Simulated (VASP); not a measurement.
# SiO (P-6m2) in VASP: a series of runs

The runs below take SiO through single point, relaxation of cell and atoms, with PBEsol.

Everything below comes from runs of VASP 6.6.1. Logs are shortened: lines on timing, memory, paths and dates and some standing lists are left out, and cuts for length are marked.

### Step 1. The cell of the first run

Symmetry: P-6m2, No. 187, hexagonal system. Conventional cell: a = 2.668 Å, b = 2.668 Å, c = 3.092 Å, α = 90.00°, β = 90.00°, γ = 120.00°. Si (site symmetry -6m2) has 6 O at 2.18 Å and 6 Si at 2.67 Å within 2.9 Å. Within 2.9 Å of O (site symmetry -6m2) lie 6 Si at 2.18 Å and 6 O at 2.67 Å.

### Step 2. Single point, PBEsol

INCAR reads:

```
  ALGO = Normal
  EDIFF = 1E-7
  ENCUT = 520
  GGA = PS
  ISIF = 2
  ISMEAR = -1
  LASPH = T
  LCHARG = F
  LREAL = F
  LWAVE = F
  NBANDS = 12
  NELM = 80
  PREC = Accurate
  SIGMA = 0.15
```

KPOINTS reads:

```
k-points
0
Gamma
  18 18 16
```

POSCAR reads:

```
SiO
1.0
    2.6680129068      0.0000000000      0.0000000000
   -1.3340064534      2.3105669549      0.0000000000
    0.0000000000      0.0000000000      3.0920349499
Si O
1 1
Direct
    0.6666666667      0.3333333333      0.0000000000
    0.0000000000      0.0000000000      0.5000000000
```

Potentials or basis: VASP PAW PBE potentials, release 64 (Si, O).

On the command line:

```
$ cat potpaw_PBE.64/Si/POTCAR potpaw_PBE.64/O/POTCAR > POTCAR
$ mpirun -np 1 vasp_std > vasp.out
```

OUTCAR:

```text
EDIFF = 1E-7
   ENCUT = 520
   GGA = PS
   ISIF = 2
   ISMEAR = -1
   LASPH = T
   LREAL = F
   NELM = 80
   PREC = Accurate

 ion  position               nearest neighbor table
   1  0.667  0.333  0.000-   2 2.18   2 2.18   2 2.18   2 2.18   2 2.18   2 2.18
   2  0.000  0.000  0.500-   1 2.18   1 2.18   1 2.18   1 2.18   1 2.18   1 2.18

  LATTYP: Found a hexagonal cell.
 ALAT       =     2.6680129068
 C/A-ratio  =     1.1589280329

  Lattice vectors:

 A1 = (   2.6680129068,   0.0000000000,   0.0000000000)
 A2 = (  -1.3340064534,   2.3105669549,   0.0000000000)
 A3 = (   0.0000000000,   0.0000000000,   3.0920349499)

Analysis of symmetry for initial positions (statically):
=====================================================================
 Subroutine PRICEL returns:
 Original cell was already a primitive cell.

 Routine SETGRP: Setting up the symmetry group for a
 hexagonal supercell.

 Subroutine GETGRP returns: Found 12 space group operations
 (whereof 12 operations were pure point group operations)
 out of a pool of 24 trial point group operations.

The static configuration has the point symmetry D_3h.

Analysis of symmetry for dynamics (positions and initial velocities):
=====================================================================
 Subroutine PRICEL returns:
 Original cell was already a primitive cell.

 Routine SETGRP: Setting up the symmetry group for a
 hexagonal supercell.

 Subroutine GETGRP returns: Found 12 space group operations
 (whereof 12 operations were pure point group operations)
 out of a pool of 24 trial point group operations.

The dynamic configuration has the point symmetry D_3h.

 Subroutine INISYM returns: Found 12 space group operations
 (whereof 12 operations are pure point group operations),
 and found     1 'primitive' translations

----------------------------------------------------------------------------------------

                                     Primitive cell

  volume of cell :      19.0612

  direct lattice vectors                    reciprocal lattice vectors
     2.668012907  0.000000000  0.000000000     0.374810781  0.216397105  0.000000000
    -1.334006453  2.310566955  0.000000000     0.000000000  0.432794210  0.000000000
     0.000000000  0.000000000  3.092034950     0.000000000  0.000000000  0.323411610

  length of vectors
     2.668012907  2.668012907  3.092034950     0.432794210  0.432794210  0.323411610

  position of ions in fractional coordinates (direct lattice)
     0.666666667  0.333333333  0.000000000
     0.000000000  0.000000000  0.500000000

  ion indices of the primitive-cell ions
   primitive index   ion index
                 1           1
                 2           2

----------------------------------------------------------------------------------------

 KPOINTS: k-points

Automatic generation of k-mesh.
 Grid dimensions read from file:
 generate k-points for:   18   18   16

 Generating k-lattice:

  Cartesian coordinates                     Fractional coordinates (reciprocal lattice)
     0.020822821  0.012022061  0.000000000     0.055555556  0.000000000  0.000000000
     0.000000000  0.024044123  0.000000000     0.000000000  0.055555556  0.000000000
     0.000000000  0.000000000  0.020213226     0.000000000  0.000000000  0.062500000

  Length of vectors
     0.024044123  0.024044123  0.020213226

  Shift w.r.t. Gamma in fractional coordinates (k-lattice)
     0.000000000  0.000000000  0.000000000

 Subroutine IBZKPT returns following result:
 ===========================================

 Found    333 irreducible k-points:

 Following reciprocal coordinates:
            Coordinates               Weight
  0.000000  0.000000  0.000000      1.000000
  0.055556  0.000000  0.000000      6.000000
  0.111111  0.000000  0.000000      6.000000
  0.166667  0.000000  0.000000      6.000000
  0.222222  0.000000  0.000000      6.000000
  0.277778  0.000000  0.000000      6.000000
[... 16 lines left out ...]
  0.333333  0.111111  0.000000     12.000000
  0.388889  0.111111  0.000000     12.000000
 [... further k-points ...]
   k-points           NKPTS =    333   k-points in BZ     NKDIM =    333   number of bands    NBANDS=     12
   number of dos      NEDOS =    301   number of ions     NIONS =      2
   total plane-waves  NPLWV =   9600
   dimension x,y,z NGX =    20 NGY =   20 NGZ =   24
   dimension x,y,z NGXF=    40 NGYF=   40 NGZF=   48
   ions per type =               1   1
   NGX,Y,Z   is equivalent  to a cutoff of  12.46, 12.46, 12.90 a.u.
   NGXF,Y,Z  is equivalent  to a cutoff of  24.92, 24.92, 25.81 a.u.
 SYSTEM =  unknown system
   PREC   = accura    normal or accurate (medium, high low for compatibility)
   ISTART =      0    job   : 0-new  1-cont  2-samecut
   ICHARG =      2    charge: 1-file 2-atom 10-const
   ISPIN  =      1    spin polarized calculation?
   LNONCOLLINEAR =      F non collinear calculations
   LSORBIT =      F    spin-orbit coupling
   LASPH  =      T    aspherical Exc in radial PAW
   ENCUT  =  520.0 eV  38.22 Ry    6.18 a.u.   4.96  4.96  5.75*2*pi/ulx,y,z
   NELM   =     80;   NELMIN=  2; NELMDL= -5     # of ELM steps
   EDIFF  = 0.1E-06   stopping-criterion for ELM
   LREAL  =      F    real-space projection
   EDIFFG = 0.1E-05   stopping-criterion for IOM
   NSW    =      0    number of steps for IOM
   IBRION =     -1    ionic relax: 0-MD 1-quasi-New 2-CG
   NFREE  =      0    steps in history (QN), initial steepest desc. (CG)
   ISIF   =      2    stress and relaxation
   ISYM   =      2    0-nonsym 1-usesym 2-fastsym
   POTIM  = 0.5000    time-step for ionic-motion
   TEBEG  =    0.0;   TEEND  =   0.0 temperature during run
   PSTRESS=    0.0 pullay stress
   NELECT =      10.0000    total number of electrons
   NUPDOWN=      -1.0000    fix difference up-down
   EMIN   =  10.00;   EMAX   =-10.00  energy-range for DOS
   EFERMI =   0.00;   METHOD = LEGACY
   ISMEAR =    -1;   SIGMA  =   0.15  broadening in eV -4-tet -1-fermi 0-gaus
   EFERMI_NEDOS =   21; number of points for ismear=-14 and -15
   IALGO  =     38    algorithm
   IMIX   =      4    mixing-type and parameters
     AMIX     =   0.40;   BMIX     =  1.00
     AMIX_MAG =   1.60;   BMIX_MAG =  1.00
  volume/ion in A,a.u.               =       9.53        64.32
  Fermi-wavevector in a.u.,A,eV,Ry     =   1.320356  2.495112 23.719598  1.743341
  Thomas-Fermi vector in A             =   2.450189
   LORBIT       =      0    0 simple, 1 ext, 2 COOP (PROOUT), +10 PAW based schemes
   GGA     = PS    functional components
   LHFCALC =     F    Hartree Fock is set to
   AEXX    =    0.0000 exact exchange contribution
   IVDW    =     0    specifies the selected vdW correction
   LEPSILON=     F    determine dielectric tensor
   LRPA    =     F    only Hartree local field effects (RPA)
 non-spin polarized calculation
  energy-cutoff  :      520.00
  volume of cell :       19.06
 maximum number of plane-waves:       530
 NGX is ok and might be reduce to    20
   NGX =  9   NGY =  9   NGZ = 11

 number of electron      10.0000000 magnetization

 Free energy of the ion-electron system (eV)
  ---------------------------------------------------
  ext. energy  EPLUGINS =         0.00000000
  ---------------------------------------------------
  free energy    TOTEN  =       -12.10335287 eV

  energy without entropy =      -12.07790132  energy(sigma->0) =      -12.09062710

 E-fermi :  10.1721     XC(G=0): -12.2337

 val. band max:       10.1582127113   @ k =   0.1111   0.0000   0.3750
 cond. band min:      10.1815768015   @ k =   0.1111   0.0556   0.3750
 fundamental gap:      0.0233640902
 Fermi energy:        10.1721227381

 k-point     1 :       0.0000    0.0000    0.0000
  band No.  band energies     occupation
      1     -11.6311      2.00000
      2       2.7871      2.00000
      3       3.1273      2.00000
      4       7.2011      2.00000
      5       7.2011      2.00000
      6      17.1790      0.00000
      7      18.7535      0.00000
      8      20.0851      0.00000
      9      20.0851      0.00000
     10      24.5289      0.00000
     11      24.5289      0.00000
     12      26.6296      0.00000

 k-point     2 :       0.0556    0.0000    0.0000
  band No.  band energies     occupation
      1     -11.5811      2.00000
      2       2.7742      2.00000
      3       3.1730      2.00000
      4       7.0869      2.00000
      5       7.1555      2.00000
      6      17.2021      0.00000
      7      18.6688      0.00000
      8      19.7197      0.00000
      9      20.0099      0.00000
     10      24.1826      0.00000
     11      24.7648      0.00000
     12      27.4544      0.00000

 k-point     3 :       0.1111    0.0000    0.0000
  band No.  band energies     occupation
      1     -11.4338      2.00000
      2       2.7100      2.00000
      3       3.3075      2.00000
      4       6.8085      2.00000
      5       7.0270      2.00000
      6      17.0434      0.00000
      7      18.4201      0.00000
      8      19.0653      0.00000
      9      19.8178      0.00000
     10      23.7172      0.00000
     11      25.4337      0.00000
     12      29.0855      0.00000
[... 286 lines left out ...]
 k-point    23 :       0.3333    0.1111    0.0000
  band No.  band energies     occupation
      1      -9.7244      2.00000
      2       0.4645      2.00000
      3       4.8346      2.00000
      4       5.0634      2.00000
      5       7.8871      2.00000
      6      12.4666      0.00000
      7      15.7427      0.00000
      8      15.8756      0.00000
      9      20.2292      0.00000
     10      23.1280      0.00000
     11      25.9860      0.00000
     12      28.1518      0.00000

 k-point    24 :       0.3889    0.1111    0.0000
  band No.  band energies     occupation
      1      -9.4935      2.00000
      2       0.1033      2.00000
      3       4.8862      2.00000
      4       5.0334      2.00000
      5       8.3909      1.99999
      6      11.7546      0.00005
      7      15.5076      0.00000
      8      15.5661      0.00000
      9      20.1034      0.00000
     10      22.7352      0.00000
     11      26.6834      0.00000
     12      28.0213      0.00000

 [... further k-points ...]

------------------------ aborting loop because EDIFF is reached ----------------------------------------

  FORCE on cell =-STRESS in cart. coord.  units (eV):
  Direction    XX          YY          ZZ          XY          YZ          ZX
  --------------------------------------------------------------------------------------
  -------------------------------------------------------------------------------------
  Total        0.0166191      0.0166191      0.0395648      0.0000000      0.0000000     -0.0000000
  in kB        1.3969101      1.3969101      3.3255903      0.0000000      0.0000000     -0.0000000
  external PRESSURE =       2.0398035 kB  Pullay stress =       0.0000000 kB

 VOLUME and BASIS-vectors are now :
 -----------------------------------------------------------------------------
  energy-cutoff  :      520.00
  volume of cell :       19.06
      direct lattice vectors                 reciprocal lattice vectors
     2.668012907  0.000000000  0.000000000     0.374810781  0.216397105  0.000000000
    -1.334006453  2.310566955  0.000000000     0.000000000  0.432794210  0.000000000
     0.000000000  0.000000000  3.092034950     0.000000000  0.000000000  0.323411610

 POSITION                                       TOTAL-FORCE (eV/Angst)
 -----------------------------------------------------------------------------------
      1.33401      0.77019      0.00000         0.000000     -0.000000      0.000000
      0.00000      0.00000      1.54602        -0.000000      0.000000      0.000000
 -----------------------------------------------------------------------------------
    total drift:                                0.000000     -0.000000      0.000000

  FREE ENERGIE OF THE ION-ELECTRON SYSTEM (eV)
  ---------------------------------------------------
  free  energy   TOTEN  =       -12.1033528710 eV

  energy  without entropy=      -12.0779013245  energy(sigma->0) =      -12.09062710
```

Run time: 21 s. Hardware: 1 thread of Intel Xeon 6975P-C (Granite Rapids), shared host; peak memory 0.18 GiB.

What came out:

```
Free energy            : -12.1034 eV
Pressure               : 0.2 GPa
Band gap on the k mesh : zero (band 5 reaches 11.26 eV, above the bottom of band 6 at 7.48 eV)
```

Stress tensor (GPa, compression positive):
```
0.14 0.00 0.00
0.00 0.14 0.00
0.00 0.00 0.33
```

Caveat: the PAW data sets were made with another functional, which shifts forces and pressure a little.

### Step 3. Relaxation of cell and atoms, PBEsol

INCAR reads:

```
SYSTEM = SiO
PREC = Accurate ; ENCUT = 600
EDIFF = 1E-6 ; ISMEAR = -1
SIGMA = 0.15 ; LREAL = .FALSE.
LASPH = .TRUE. ; NELM = 60
ALGO = Normal ; ISIF = 3
LWAVE = .FALSE. ; LCHARG = .FALSE.
GGA = PS ; IBRION = 2
NSW = 80 ; EDIFFG = -0.001
```

KPOINTS reads:

```
Automatic mesh
0
G
  18 18 16
  0 0 0
```

POSCAR reads:

```
SiO
1.0
    2.6662934809      0.0000000000      0.0000000000
   -1.3331467404      2.3090778884      0.0000000000
    0.0000000000      0.0000000000      3.0920200129
Si O
1 1
Direct
    0.6666666667      0.3333333333      0.0000000000
    0.0000000000      0.0000000000      0.5000000000
```

Potentials or basis: VASP PAW PBE potentials, release 64 (Si, O).

On the command line:

```
$ cat potpaw_PBE.64/Si/POTCAR potpaw_PBE.64/O/POTCAR > POTCAR
$ mpirun -np 1 vasp_std > vasp.out
```

Wall time 53 s (1 thread of Intel Xeon 6975P-C (Granite Rapids), shared host); peak memory 0.2 GiB.

It converged, with:

```
Free energy                            : -12.1051 eV
Relaxed volume                         : 9.53 Å³/atom
Relaxed cell                           : a = 2.668 Å, b = 2.668 Å, c = 3.093 Å, α = 90.00°, β = 90.00°, γ = 120.00°
Space group after relaxing (to 0.05 Å) : P-6m2 (No. 187)
Energy gained by relaxing              : 0.0 meV/atom
Ionic steps                            : 8
Pressure after relaxing                : 0.0 GPa
Band gap on the k mesh                 : zero (band 5 reaches 11.25 eV, above the bottom of band 6 at 7.47 eV)
```

Final structure:
```yaml
crystal:
  lattice:
    - [2.66814, 0.00000, 0.00000]
    - [-1.33407, 2.31068, 0.00000]
    - [0.00000, 0.00000, 3.09290]
  atoms:
    - { symbol: Si, position: [0.66667, 0.33333, 0.00000] }
    - { symbol: O, position: [0.00000, 0.00000, 0.50000] }
```

Levels at points of the mesh, in eV from the Fermi level:
| k point | band 3 | band 4 | band 5 | band 6 | band 7 | band 8 |
| --- | --- | --- | --- | --- | --- | --- |
| (0.00, 0.00, 0.00) | -7.04 | -2.97 | -2.97 | 7.01 | 8.58 | 9.92 |
| (0.50, 0.00, 0.00) | -5.12 | -4.27 | -2.28 | 1.17 | 5.15 | 6.32 |
| (0.00, 0.00, 0.50) | -2.66 | -2.66 | 1.09 | 2.59 | 10.76 | 10.76 |
| (0.50, 0.00, 0.50) | -8.35 | -4.94 | -3.73 | 3.12 | 5.85 | 5.93 |

Caveat: the PAW data sets were made with another functional, which shifts forces and pressure a little.

### Step 4. Relaxation of cell and atoms, PBEsol

INCAR reads:

```
SYSTEM = SiO
ALGO = Normal ; EDIFF = 1E-7
EDIFFG = -0.001 ; ENCUT = 600
GGA = PS ; IBRION = 2
ISIF = 3 ; ISMEAR = -1
LASPH = .TRUE. ; LCHARG = .FALSE.
LREAL = .FALSE. ; LWAVE = .FALSE.
NELM = 60 ; NSW = 80
PREC = Accurate ; SIGMA = 0.15
```

KPOINTS reads:

```
k-points
0
G
  18 18 14
  0 0 0
```

POSCAR reads:

```
SiO
1.0
    2.6663133633      0.0000000000      0.0000000000
   -1.3331566816      2.3090951071      0.0000000000
    0.0000000000      0.0000000000      3.0919855593
Si O
1 1
Direct
    0.6666666667      0.3333333333      0.0000000000
    0.0000000000      0.0000000000      0.5000000000
```

On the command line:

```
$ cat potpaw_PBE.64/Si/POTCAR potpaw_PBE.64/O/POTCAR > POTCAR
$ mpirun -np 1 vasp_std > vasp.out
```

It took 86 s on 1 thread of Intel Xeon 6975P-C, shared host; peak memory 0.19 GiB.

Results (log left out):

* Free energy: -12.1052 eV
* Relaxed volume: 9.53 Å³/atom
* Relaxed cell: a = 2.668 Å, b = 2.668 Å, c = 3.093 Å, α = 90.00°, β = 90.00°, γ = 120.00°
* Space group after relaxing (to 0.05 Å): P-6m2 (No. 187)
* Energy gained by relaxing: 0.0 meV/atom
* Ionic steps: 4
* Pressure after relaxing: 0.0 GPa
* Band gap on the k mesh: zero (band 5 reaches 11.26 eV, above the bottom of band 6 at 7.48 eV)

Final structure:
```
Si O
1.0
     2.66799    0.00000    0.00000
    -1.33399    2.31055    0.00000
     0.00000    0.00000    3.09305
Si O
1 1
Direct
  0.66667 0.33333 0.00000
  0.00000 0.00000 0.50000
```

Levels at points of the mesh, in eV from the Fermi level:
```csv
k point,band 2,band 3,band 4,band 5,band 6,band 7,band 8,band 9
"(0.00, 0.00, 0.00)",-7.38,-7.04,-2.96,-2.96,7.02,8.58,9.92,9.92
"(0.50, 0.00, 0.00)",-10.38,-5.12,-4.26,-2.28,1.18,5.15,6.33,8.45
"(0.00, 0.00, 0.50)",-13.54,-2.65,-2.65,1.10,2.59,10.77,10.77,12.53
"(0.50, 0.00, 0.50)",-9.16,-8.34,-4.93,-3.72,3.12,5.86,5.94,10.84
```

Caveat: the PAW data sets were made with another functional, which shifts forces and pressure a little.

### Step 5. Summary

| task | cell | k mesh | cutoff (eV) | gap on the mesh (eV) | pressure (GPa) | relaxed volume (Å³/atom) |
| --- | --- | --- | --- | --- | --- | --- |
| single point | a = 2.668, b = 2.668, c = 3.092 Å, angles 90.0, 90.0, 120.0°, 2 atoms | 18 × 18 × 16 | 520 | none | 0.2 | - |
| relaxation of cell and atoms | relaxed from a = 2.666, b = 2.666, c = 3.092 Å, angles 90.0, 90.0, 120.0°, 2 atoms | 18 × 18 × 16 | 600 | none | 0.0 | 9.53 |
| relaxation of cell and atoms | relaxed from a = 2.666, b = 2.666, c = 3.092 Å, angles 90.0, 90.0, 120.0°, 2 atoms | 18 × 18 × 14 | 600 | none | 0.0 | 9.53 |

Alike in all rows: level PBEsol; potentials or basis VASP PAW PBE potentials, release 64 (Si, O); no spin polarisation; smearing fermi-dirac 0.15 eV.

Caveats: the PAW data sets were made with another functional, which shifts forces and pressure a little.

Absolute energies hang on the potentials; compare differences alone.
